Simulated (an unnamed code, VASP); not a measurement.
# SrVO3 in VASP and in the unnamed code

```
V O Sr
1.0
     3.91541    0.00000    0.00000
     0.00000    3.91541    0.00000
     0.00000    0.00000    3.91541
V O Sr
1 3 1
Direct
  0.00000 0.00000 0.00000
  0.50000 0.00000 0.00000
  0.00000 0.50000 0.00000
  0.00000 0.00000 0.50000
  0.50000 0.50000 0.50000
```

Alike in both runs: task single point; functional PBE; k mesh 5 × 5 × 5; occupations fermi-dirac, width 0.0153 eV; collinear spin; Hubbard terms V d U = 4.35 eV.

|  | VASP | unnamed code |
| --- | --- | --- |
| version | VASP 6.6.1 | unnamed code |
| potentials or method | VASP PAW PBE potentials, release 64 (V_sv, O, Sr_sv) | PAW plane waves |
| plane-wave cutoff (eV) | 520 | 420 |
| valence electrons in the cell | 41 | 41 |

```csv
,VASP,unnamed code,unnamed code less VASP
gap on the k mesh at the Fermi level (eV),none,none,-
pressure (GPa),-1.2,-2.1,-0.97
net moment per atom (μB),0.20,0.20,0.000
size of the moment on the site where the two differ most (μB),1.20,0.86,-0.343
```

Site moments also hang on the region over which each program counts them. The programs project onto different local orbitals, so the same U acts differently, and such runs can settle in different states. A gap of «none» marks a metal or a gap that the smearing closes. The unnamed code's warnings: reached outside group.
